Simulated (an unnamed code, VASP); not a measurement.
**KTaO3: VASP beside the unnamed code**

File POSCAR:

```
KTaO3
1.0
    3.9852998669      0.0000000000      0.0000000000
    0.0000000000      3.9852998669      0.0000000000
    0.0000000000      0.0000000000      3.9852998669
K Ta O
1 1 3
Direct
    0.0000000000      0.0000000000      0.0000000000
    0.5000000000      0.5000000000      0.5000000000
    0.5000000000      0.5000000000      0.0000000000
    0.5000000000      0.0000000000      0.5000000000
    0.0000000000      0.5000000000      0.5000000000
```

INCAR.step1

```
ALGO = Normal ; EDIFF = 1E-5
ENCUT = 520 ; GGA = PE
GGA_COMPAT = False ; ISIF = 2
ISMEAR = 0 ; LASPH = True
LREAL = False ; LWAVE = True
NBANDS = 27 ; NELM = 120
PREC = Accurate ; SIGMA = 0.01
```

Contents of INCAR.step2:

```
ALGO = Normal ; EDIFF = 1E-6
ENCUT = 520 ; GGA = PE
GGA_COMPAT = False ; HFSCREEN = 0.2079
ISIF = 2 ; ISMEAR = 0
ISTART = 1 ; LASPH = True
LCHARG = True ; LELF = True
LHFCALC = True ; LREAL = False
LVHAR = True ; LWAVE = False
NBANDS = 27 ; NELM = 120
PREC = Accurate ; PRECFOCK = Normal
SIGMA = 0.01
```

KPOINTS

```
k-points
0
Gamma
  4 4 4
```

Input for the unnamed code:

```yaml
crystal:
  lattice:
    - [3.9852998669, 0.0, 0.0]
    - [0.0, 3.9852998669, 0.0]
    - [0.0, 0.0, 3.9852998669]
  atoms:
    - { symbol: K, position: [0.0, 0.0, 0.0] }
    - { symbol: Ta, position: [0.5, 0.5, 0.5] }
    - { symbol: O, position: [0.5, 0.5, 0.0] }
    - { symbol: O, position: [0.5, 0.0, 0.5] }
    - { symbol: O, position: [0.0, 0.5, 0.5] }
basis:
  ecutwfc: 420
kpoints:
  mp_grid: { grid: [4, 4, 4] }
  band_path:
    path: [[0.0, 0.0, 0.0], [0.0, 0.5, 0.0], [0.5, 0.5, 0.0], [0.5, 0.5, 0.5]]
    npoints: 1
hamiltonian:
  xc: hse06
  pseudopotentials: { kind: paw }
scf:
  occupations: { method: fixed }
  n_extra_bands: 5
output:
  forces: true
  stress: true
  eigenvalues: true
```

Alike in both runs: task single point; functional HSE06; k mesh 4 × 4 × 4; no spin polarisation.

```csv
,VASP,unnamed code
version,VASP 6.6.1,unnamed code
potentials or method,"VASP PAW PBE potentials, release 64 (K_sv, Ta_pv, O)","scalar-relativistic, plane waves, PAW"
plane-wave cutoff (eV),520,420
occupations,"gaussian, width 0.01 eV",fixed
valence electrons in the cell,38,40
```

The unnamed code gave:

```
gap on the k mesh at the Fermi level (eV) : 3.58
least direct gap on the mesh (eV)         : 4.23
pressure (GPa)                            : 0.2
```

Which values does VASP return?

gap on the k mesh at the Fermi level (eV): 3.49; least direct gap on the mesh (eV): 4.14; pressure (GPa): 0.5.

VASP's potentials hold 38 valence electrons a cell and the unnamed code's 40, so a difference there can come from the potentials and not from the codes. The unnamed code's warnings: stress exchange threshold loose, stress scf threshold loose.

Neither program's run includes spin-orbit coupling.

Cost of the runs:

|  | VASP | unnamed code |
| --- | --- | --- |
| wall time | not given | 22 s |
| run on | 1 core | 4 threads |
| processor | Intel Xeon 8259CL | Intel Xeon Platinum 8488C (Sapphire Rapids) |
| launch command | `mpirun -np 1 vasp_std > vasp.out` | `dft run input.yaml --threads 4 --pin off --max-ram 10240MiB --backend cpu --events-out ev --progress --plain --runs-dir out` |

Each time is that of a single run on a shared host, so it is rough. A run may also have computed things that aren't shown. The unnamed code was a development build.
